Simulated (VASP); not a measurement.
**BP: single point with r2SCAN**

Crystal: BP.

```
CELL_PARAMETERS angstrom
-0.02268 2.26832 2.26832
2.26832 -0.02268 2.26832
2.24563 2.24563 0.00000
ATOMIC_POSITIONS crystal
B 0.99923 0.99923 0.00077
P 0.25077 0.25077 0.24923
```

This cell differs from its parent crystal: shear xy strain -2.0%.

| Item | Value |
| --- | --- |
| Program | VASP 6.6.1 |
| Task | single point |
| Functional | r2SCAN |
| Potentials or basis | VASP PAW PBE potentials, release 64 (B, P) |
| Cutoff | 520 eV |
| k mesh | 10 × 10 × 10 |
| Occupations | gaussian, width 0.01 eV |
| Spin | no spin polarisation |
| Dipole correction | no |
| Further INCAR settings | ALGO = Normal; EDIFF = 1e-06; NBANDS = 11 |

| Item | Value |
| --- | --- |
| Pressure | -0.5 GPa |
| Band gap on the k mesh | 1.32 eV (least direct gap 3.38 eV) |

Stress tensor (GPa, compression positive):
```
-0.44  3.96  0.00
 3.96 -0.44  0.00
 0.00  0.00 -0.53
```

Levels at points of the mesh, in eV from the valence-band top:
```tsv
k point	band 1	band 2	band 3	band 4	band 5	band 6	band 7	band 8	band 9
(0.00, 0.00, 0.00)	-16.36	-0.17	-0.09	0.00	3.38	3.54	3.73	7.96	12.33
(0.50, 0.00, 0.00)	-12.95	-9.60	-1.90	-1.85	4.19	4.94	5.08	10.92	15.08
(0.50, 0.50, 0.00)	-11.19	-9.22	-4.60	-4.26	1.35	1.93	12.90	13.08	16.32
(0.00, 0.00, 0.50)	-12.77	-9.59	-2.05	-2.01	3.90	4.81	4.97	10.75	15.29
(0.50, 0.00, 0.50)	-11.19	-9.22	-4.43	-4.43	1.45	1.82	12.95	12.97	16.34
```

It took 61 s on 1 thread of Intel(R) Xeon(R) Platinum 8488C (Sapphire Rapids) (shared host), peak memory 0.16 GiB.

Caveat: the cell differs from its parent crystal (shear xy strain -2.0%); the PAW data sets were made with another functional, which shifts forces and pressure a little. A k mesh can miss the band edges.
